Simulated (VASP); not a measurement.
A run of VASP 6.6.1:

INCAR

```
PREC = Accurate
ENCUT = 520
EDIFF = 1E-7
ISMEAR = -1
SIGMA = 0.05
LREAL = False
LASPH = True
NELM = 60
ALGO = Normal
ISIF = 2
LWAVE = False
LCHARG = True
GGA = PS
LELF = True
LVHAR = True
NBANDS = 20
```

Contents of KPOINTS:

```
regular mesh
0
Gamma
  10 10 6
```

File POSCAR:

```
Ta2N
1.0
    3.0380017919      0.0000000000      0.0000000000
   -1.5190008959      2.6309867285      0.0000000000
    0.0000000000      0.0000000000      4.7943996741
Ta N
2 1
Direct
    0.3333333333      0.6666666667      0.2559296545
    0.6666666667      0.3333333333      0.7440703455
    0.0000000000      0.0000000000      0.0000000000
```

Potentials or basis: VASP PAW PBE potentials, release 64 (Ta_pv, N).

Command:

```bash
$ cat potpaw_PBE.64/Ta_pv/POTCAR potpaw_PBE.64/N/POTCAR > POTCAR
$ mpirun -np 1 vasp_std > vasp.out
```

Hardware: 1 thread of Intel(R) Xeon(R) Platinum 8259CL CPU @ 2.50GHz (Skylake/Cascade Lake) (shared host).

Question: Estimate the wall time of this run.

Answer: It took 39 s on 1 thread of Intel(R) Xeon(R) Platinum 8259CL CPU @ 2.50GHz (Skylake/Cascade Lake), on a shared host, peak memory 0.19 GiB. Counts: scf iterations 15, k points 72.
